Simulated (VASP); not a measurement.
A run of VASP 6.6.1:

The input INCAR:

```
  ALGO = Normal
  EDIFF = 1E-7
  ENCUT = 520
  GGA = CA
  ISIF = 2
  ISMEAR = -1
  LASPH = T
  LCHARG = F
  LREAL = F
  LWAVE = F
  NBANDS = 63
  NELM = 60
  PREC = Accurate
  SIGMA = 0.05
```

Contents of KPOINTS:

```
k-points
0
Gamma
  4 4 3
```

POSCAR

```
HfIn4SiO6
1.0
    2.7158500000     -4.7035700000      0.0083300000
    2.7158500000      4.7035700000      0.0083300000
   -1.8791500000      0.0000000000      7.4012700000
Hf In Si O
1 4 1 6
Direct
    0.7883500000      0.2116500000      0.0000000000
    0.6217500000      0.3782500000      0.5000000000
    0.4550200000      0.5449800000      0.0000000000
    0.2840700000      0.7159300000      0.5000000000
    0.9581400000      0.0418600000      0.5000000000
    0.1216800000      0.8783200000      0.0000000000
    0.0621900000      0.1141500000      0.8666600000
    0.8858500000      0.9378100000      0.1333400000
    0.7949000000      0.5378400000      0.8666300000
    0.4621600000      0.2051000000      0.1333700000
    0.1535200000      0.6287900000      0.1333300000
    0.3712100000      0.8464800000      0.8666700000
```

Potentials or basis: VASP PAW LDA potentials, release 64 (Hf_pv, In_d, Si, O).

Command:

```sh
$ cat potpaw_LDA.64/Hf_pv/POTCAR potpaw_LDA.64/In_d/POTCAR potpaw_LDA.64/Si/POTCAR potpaw_LDA.64/O/POTCAR > POTCAR
$ mpirun -np 1 vasp_std > vasp.out
```

Hardware: 1 thread of Intel(R) Xeon(R) Processor (Emerald Rapids), on a shared host.

Estimate the wall time of this run.

It took 5.6 min on 1 thread of Intel(R) Xeon(R) Processor (Emerald Rapids) (shared host), peak memory 0.36 GiB. Counts: scf iterations 17, k points 17.
